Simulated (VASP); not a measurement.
# Hf (Im-3m) in VASP: settings compared

Aim: see how the results for Hf move with the level of theory and the settings. Levels: PBE, revPBE. Tasks: single point.

All numbers are computed with VASP 6.6.1; they aren't measurements. Logs are shortened: lines on timing, memory, paths and dates and some standing lists are left out, and cuts for length are marked.

### Step 1. The cell of the first run

The structure is cubic, space group Im-3m (No. 229). The conventional cell has a = 3.654 Å, b = 3.654 Å, c = 3.654 Å, α = 90.00°, β = 90.00°, γ = 90.00°. Within 4.2 Å of Hf (site symmetry m-3m) lie 14 Hf at 3.16 to 3.65 Å.

This isn't the form of Hf at room conditions, which is hcp.

### Step 2. Single point, PBE (Zr replaced by Hf, lengths x 1.000, strained)

Input file INCAR:

```
SYSTEM = Hf
ALGO = Normal
EDIFF = 1E-6
ENCUT = 500
GGA = PE
GGA_COMPAT = .False.
ISIF = 2
ISMEAR = 0
LASPH = .True.
LCHARG = .False.
LREAL = .False.
LWAVE = .False.
NBANDS = 11
NELM = 120
PREC = Accurate
SIGMA = 0.1
```

Input file KPOINTS:

```
k-points
0
Gamma
  8 8 8
  0 0 0
```

Input file POSCAR:

```
Hf
1.0
   -1.8269597000      1.8269597000      1.8269597000
    1.8269597000     -1.8269597000      1.8269597000
    1.8269597000      1.8269597000     -1.8269597000
Hf
1
Direct
    0.0000000000      0.0000000000      0.0000000000
```

Potentials or basis: VASP PAW PBE potentials, release 64 (Hf_pv).

On the command line:

```
$ cat potpaw_PBE.64/Hf_pv/POTCAR > POTCAR
$ mpirun -np 1 vasp_std > vasp.out
```

OUTCAR:

```text
SYSTEM = Hf
   EDIFF = 1E-6
   ENCUT = 500
   GGA = PE
   ISIF = 2
   ISMEAR = 0
   LASPH = .True.
   LREAL = .False.
   NELM = 120
   PREC = Accurate

 ion  position               nearest neighbor table
   1  0.000  0.000  0.000-

  LATTYP: Found a body centered cubic cell.
 ALAT       =     3.6539194000

  Lattice vectors:

 A1 = (  -1.8269597000,   1.8269597000,   1.8269597000)
 A2 = (   1.8269597000,  -1.8269597000,   1.8269597000)
 A3 = (   1.8269597000,   1.8269597000,  -1.8269597000)

Analysis of symmetry for initial positions (statically):
=====================================================================
 Subroutine PRICEL returns:
 Original cell was already a primitive cell.

 Routine SETGRP: Setting up the symmetry group for a
 body centered cubic supercell.

 Subroutine GETGRP returns: Found 48 space group operations
 (whereof 48 operations were pure point group operations)
 out of a pool of 48 trial point group operations.

The static configuration has the point symmetry O_h .

Analysis of symmetry for dynamics (positions and initial velocities):
=====================================================================
 Subroutine PRICEL returns:
 Original cell was already a primitive cell.

 Routine SETGRP: Setting up the symmetry group for a
 body centered cubic supercell.

 Subroutine GETGRP returns: Found 48 space group operations
 (whereof 48 operations were pure point group operations)
 out of a pool of 48 trial point group operations.

The dynamic configuration has the point symmetry O_h .

 Subroutine INISYM returns: Found 48 space group operations
 (whereof 48 operations are pure point group operations),
 and found     1 'primitive' translations

----------------------------------------------------------------------------------------

                                     Primitive cell

  volume of cell :      24.3920

  direct lattice vectors                    reciprocal lattice vectors
    -1.826959700  1.826959700  1.826959700     0.000000000  0.273678724  0.273678724
     1.826959700 -1.826959700  1.826959700     0.273678724  0.000000000  0.273678724
     1.826959700  1.826959700 -1.826959700     0.273678724  0.273678724  0.000000000

  length of vectors
     3.164387024  3.164387024  3.164387024     0.387040164  0.387040164  0.387040164

  position of ions in fractional coordinates (direct lattice)
     0.000000000  0.000000000  0.000000000

  ion indices of the primitive-cell ions
[... 75 lines left out ...]
   LREAL  =      F    real-space projection
   EDIFFG = 0.1E-04   stopping-criterion for IOM
   NSW    =      0    number of steps for IOM
   IBRION =     -1    ionic relax: 0-MD 1-quasi-New 2-CG
   NFREE  =      0    steps in history (QN), initial steepest desc. (CG)
   ISIF   =      2    stress and relaxation
   ISYM   =      2    0-nonsym 1-usesym 2-fastsym
   POTIM  = 0.5000    time-step for ionic-motion
   TEBEG  =    0.0;   TEEND  =   0.0 temperature during run
   PSTRESS=    0.0 pullay stress
   NELECT =      10.0000    total number of electrons
   NUPDOWN=      -1.0000    fix difference up-down
   EMIN   =  10.00;   EMAX   =-10.00  energy-range for DOS
   EFERMI =   0.00;   METHOD = LEGACY
   ISMEAR =     0;   SIGMA  =   0.10  broadening in eV -4-tet -1-fermi 0-gaus
   EFERMI_NEDOS =   21; number of points for ismear=-14 and -15
   IALGO  =     38    algorithm
   IMIX   =      4    mixing-type and parameters
     AMIX     =   0.40;   BMIX     =  1.00
     AMIX_MAG =   1.60;   BMIX_MAG =  1.00
  volume/ion in A,a.u.               =      24.39       164.61
  Fermi-wavevector in a.u.,A,eV,Ry     =   1.216165  2.298219 20.123799  1.479058
  Thomas-Fermi vector in A             =   2.351528
   LORBIT       =      0    0 simple, 1 ext, 2 COOP (PROOUT), +10 PAW based schemes
   GGA     = PE    functional components
   LHFCALC =     F    Hartree Fock is set to
   AEXX    =    0.0000 exact exchange contribution
   IVDW    =     0    specifies the selected vdW correction
   LEPSILON=     F    determine dielectric tensor
   LRPA    =     F    only Hartree local field effects (RPA)
 non-spin polarized calculation
 Gauss-broadening in eV      SIGMA  =   0.10
  energy-cutoff  :      500.00
  volume of cell :       24.39
 maximum number of plane-waves:       632
   NGX = 11   NGY = 11   NGZ = 11

 number of electron      10.0000000 magnetization

 number of electron       9.9999997 magnetization

 Free energy of the ion-electron system (eV)
  ---------------------------------------------------
  ext. energy  EPLUGINS =         0.00000000
  ---------------------------------------------------
  free energy    TOTEN  =        -9.69247594 eV

  energy without entropy =       -9.68162158  energy(sigma->0) =       -9.68704876

 E-fermi :   4.0296     XC(G=0): -10.8966

 val. band max:        3.9983871352   @ k =   0.2500   0.2500   0.0000
 cond. band min:       4.0853152234   @ k =  -0.2500   0.2500   0.2500
 fundamental gap:      0.0869280882
 Fermi energy:         4.0296089598

 k-point     1 :       0.0000    0.0000    0.0000
  band No.  band energies     occupation
      1     -26.1529      2.00000
      2     -26.1529      2.00000
      3     -26.1529      2.00000
      4      -2.7404      2.00000
      5       5.4678      0.00000
      6       5.4678      0.00000
      7       5.4678      0.00000
      8       8.0040      0.00000
      9       8.0040      0.00000
     10      16.8870      0.00000
     11      16.8870      0.00000
[... 309 lines left out ...]
 k-point    24 :      -0.3750    0.3750    0.2500
  band No.  band energies     occupation
      1     -26.6071      2.00000
      2     -26.4399      2.00000
      3     -26.3806      2.00000
      4       1.8521      2.00000
      5       3.1356      2.00000
      6       5.6960      0.00000
      7       6.1375      0.00000
      8       8.5477      0.00000
      9       9.0429      0.00000
     10      14.9893      0.00000
     11      16.8174      0.00000

 [... further k-points ...]
[... 5 lines left out ...]
  --------------------------------------------------------------------------------------
  -------------------------------------------------------------------------------------
  Total       -1.3044938     -1.3044938     -1.3044938     -0.0000000     -0.0000000     -0.0000000
  in kB      -85.6851799    -85.6851799    -85.6851799     -0.0000000     -0.0000000     -0.0000000
  external PRESSURE =     -85.6851799 kB  Pullay stress =       0.0000000 kB

 VOLUME and BASIS-vectors are now :
 -----------------------------------------------------------------------------
  energy-cutoff  :      500.00
  volume of cell :       24.39
      direct lattice vectors                 reciprocal lattice vectors
    -1.826959700  1.826959700  1.826959700     0.000000000  0.273678724  0.273678724
     1.826959700 -1.826959700  1.826959700     0.273678724  0.000000000  0.273678724
     1.826959700  1.826959700 -1.826959700     0.273678724  0.273678724  0.000000000

 POSITION                                       TOTAL-FORCE (eV/Angst)
 -----------------------------------------------------------------------------------
      0.00000      0.00000      0.00000         0.000000      0.000000     -0.000000
 -----------------------------------------------------------------------------------
    total drift:                                0.000000      0.000000     -0.000000

  FREE ENERGIE OF THE ION-ELECTRON SYSTEM (eV)
  ---------------------------------------------------
  free  energy   TOTEN  =        -9.6924759438 eV

  energy  without entropy=       -9.6816215820  energy(sigma->0) =       -9.68704876
```

stdout:

```text
POSCAR found type information on POSCAR Hf
 POSCAR found :  1 types and       1 ions
 scaLAPACK will be used
 LDA part: xc-table for (Slater+PW92), standard interpolation
 POSCAR, INCAR and KPOINTS ok, starting setup
 FFT: planning ... GRIDC
 FFT: planning ... GRID_SOFT
 FFT: planning ... GRID
 WAVECAR not read
 entering main loop
```

Wall time 10 s (1 thread of Intel Xeon 8259CL, shared host); peak memory 0.14 GiB.

What came out:

```
Free energy            : -9.6925 eV
Pressure               : -8.6 GPa
Band gap on the k mesh : zero (bands 5 and 6 overlap by 2.13 eV)
```

Caveat: the cell differs from its parent crystal (Zr replaced by Hf, lengths x 1.000, strained); the cell stands under tension; spin-orbit coupling is left out, which moves the levels of the heavy elements.

### Step 3. Single point, PBE (Zr replaced by Hf, lengths x 1.000, strained)

Input file INCAR:

```
SYSTEM = Hf
PREC = Accurate
ENCUT = 500
EDIFF = 1E-6
ISMEAR = 0
SIGMA = 0.1
LREAL = .FALSE.
LASPH = .TRUE.
NELM = 120
ALGO = Normal
ISIF = 2
LWAVE = .FALSE.
LCHARG = .FALSE.
GGA = PE
NBANDS = 11
GGA_COMPAT = .FALSE.
```

Input file KPOINTS:

```
regular mesh
0
G
  16 16 16
  0 0 0
```

POSCAR is that of step 2.

Potentials or basis: VASP PAW PBE potentials, release 64 (Hf_pv).

On the command line:

```
$ cat potpaw_PBE.64/Hf_pv/POTCAR > POTCAR
$ mpirun -np 1 vasp_std > vasp.out
```

Run time: 23 s. Hardware: 1 thread of Intel Xeon 8259CL, shared host; peak memory 0.17 GiB.

It converged, with:

* Free energy: -9.6890 eV
* Pressure: -8.2 GPa
* Band gap on the k mesh: zero (bands 5 and 6 overlap by 2.12 eV)

Levels at points of the mesh, in eV from the Fermi level:
| k point | band 3 | band 4 | band 5 | band 6 | band 7 | band 8 |
| --- | --- | --- | --- | --- | --- | --- |
| (0.00, 0.00, 0.00) | -30.17 | -6.75 | 1.45 | 1.45 | 1.45 | 3.99 |
| (0.50, 0.00, 0.00) | -30.17 | -3.12 | -0.36 | 0.78 | 3.78 | 4.69 |
| (0.50, 0.50, 0.50) | -30.61 | -2.22 | -2.22 | 6.14 | 6.14 | 6.14 |

Caveat: the cell differs from its parent crystal (Zr replaced by Hf, lengths x 1.000, strained); the cell stands under tension; spin-orbit coupling is left out, which moves the levels of the heavy elements.

### Step 4. Single point, revPBE

Input file INCAR:

```
SYSTEM = Hf
PREC = Accurate
ENCUT = 500
EDIFF = 1E-6
ISMEAR = 1
SIGMA = 0.1
LREAL = .False.
LASPH = .True.
NELM = 120
ALGO = Normal
ISIF = 2
LWAVE = .False.
LCHARG = .False.
GGA = RE
NBANDS = 11
GGA_COMPAT = .False.
```

Input file KPOINTS:

```
regular mesh
0
Gamma
  16 16 16
  0 0 0
```

POSCAR is that of step 3.

On the command line:

```
$ cat potpaw_PBE.64/Hf_pv/POTCAR > POTCAR
$ mpirun -np 1 vasp_std > vasp.out
```

Run time: 35 s. Hardware: 1 thread of Intel Xeon 8259CL, shared host; peak memory 0.16 GiB.

The run converged. Its results:

| Item | Value |
| --- | --- |
| Free energy | -9.3631 eV |
| Pressure | -6.5 GPa |
| Band gap on the k mesh | zero (bands 5 and 6 overlap by 2.13 eV) |

Levels at points of the mesh, in eV from the Fermi level:
| k point | band 1 | band 2 | band 3 | band 4 | band 5 | band 6 | band 7 | band 8 | band 9 | band 10 |
| --- | --- | --- | --- | --- | --- | --- | --- | --- | --- | --- |
| (0.00, 0.00, 0.00) | -30.20 | -30.20 | -30.20 | -6.75 | 1.48 | 1.48 | 1.48 | 4.01 | 4.01 | 12.84 |
| (0.50, 0.00, 0.00) | -30.81 | -30.40 | -30.21 | -3.11 | -0.34 | 0.75 | 3.80 | 4.72 | 6.88 | 9.07 |
| (0.50, 0.50, 0.50) | -30.63 | -30.63 | -30.63 | -2.22 | -2.22 | 6.16 | 6.16 | 6.16 | 6.57 | 6.57 |

Caveat: the cell stands under tension; the PAW data sets were made with another functional, which shifts forces and pressure a little; spin-orbit coupling is left out, which moves the levels of the heavy elements.

### Step 5. Overview

```tsv
level	k mesh	smearing	gap on the mesh (eV)	pressure (GPa)
PBE	8 × 8 × 8	gaussian 0.1 eV	none	-8.6
PBE	16 × 16 × 16	gaussian 0.1 eV	none	-8.2
revPBE	16 × 16 × 16	methfessel-paxton 0.1 eV	none	-6.5
```

Alike in all rows: task single point; potentials or basis VASP PAW PBE potentials, release 64 (Hf_pv); no spin polarisation; cell as given; cutoff (eV) 500.

Caveats: the cell stands under tension; spin-orbit coupling is left out, which moves the levels of the heavy elements; the PAW data sets were made with another functional, which shifts forces and pressure a little (at least some runs).

Total energies depend on the potentials used, so only differences within one code and one set of settings carry meaning.

The gap in the log of VASP goes by the Fermi energy; the results here count the filled bands.